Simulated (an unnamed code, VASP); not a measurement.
## TaTe: VASP beside the unnamed code

File INCAR:

```
SYSTEM = TaTe
PREC = Accurate
ENCUT = 500
EDIFF = 1E-6
ISMEAR = 0
SIGMA = 0.028000000000000004
LREAL = .False.
LASPH = .True.
NELM = 120
ALGO = Normal
ISIF = 2
LWAVE = .False.
LCHARG = .False.
GGA = PE
NBANDS = 16
GGA_COMPAT = .False.
```

The input KPOINTS:

```
Automatic mesh
0
Gamma
  7 7 7
  0 0 0
```

The input POSCAR:

```
TaTe
1.0
    3.6169455900      0.0000000000      0.0000000000
    0.0000000000      3.6169455900      0.0000000000
    0.0000000000      0.0000000000      3.6169455900
Ta Te
1 1
Direct
    0.0000000000      0.0000000000      0.0000000000
    0.5000000000      0.5000000000      0.5000000000
```

The input input.yaml:

```yaml
crystal:
  lattice:
    - [3.61694559, 0.0, 0.0]
    - [0.0, 3.61694559, 0.0]
    - [0.0, 0.0, 3.61694559]
  atoms:
    - { symbol: Ta, position: [0.0, 0.0, 0.0] }
    - { symbol: Te, position: [0.5, 0.5, 0.5] }
hamiltonian:
  xc: pbe
  pseudopotentials: { kind: paw }
kpoints:
  mp_grid: { grid: [7, 7, 7] }
scf:
  occupations: { method: gaussian, width: 0.028 }
output:
  forces: true
  stress: true
  eigenvalues: true
  write_density: true
  write_potential: true
  elf: true
  volumetric_format: npy
```

Alike in both runs: task single point; functional PBE; k mesh 7 × 7 × 7; occupations gaussian, width 0.028 eV; no spin polarisation.

|  | VASP | unnamed code |
| --- | --- | --- |
| version | VASP 6.6.1 | unnamed code |
| potentials or method | VASP PAW PBE potentials, release 64 (Ta_pv, Te) | unnamed-code PAW |
| plane-wave cutoff (eV) | 500 | 420 |
| valence electrons in the cell | 17 | 29 |

```tsv
	VASP	unnamed code	unnamed code less VASP
gap on the k mesh at the Fermi level (eV)	none	none	-
pressure (GPa)	-16.6	-16.5	+0.03
```

A gap of «none» marks a metal or a gap that the smearing closes. VASP's potentials hold 17 valence electrons a cell and the unnamed code's 29, so a difference there can come from the potentials and not from the codes.

Spin-orbit coupling is off throughout.

Run times:

|  | VASP | unnamed code |
| --- | --- | --- |
| wall time | not given | 1.5 s |
| run on | 1 core | 2 threads |
| processor | Intel Xeon (Emerald Rapids) | Intel Xeon at 2.7 GHz |
| launch command | `mpirun -np 1 vasp_std > vasp.out` | `dft run input.yaml --threads 2 --pin off --max-ram 5632MiB --backend cpu --events-out ev --progress --plain --runs-dir out` |

Each run was timed once on a shared host, so it is rough. A time includes anything else that the run computed. The unnamed code was a development build.
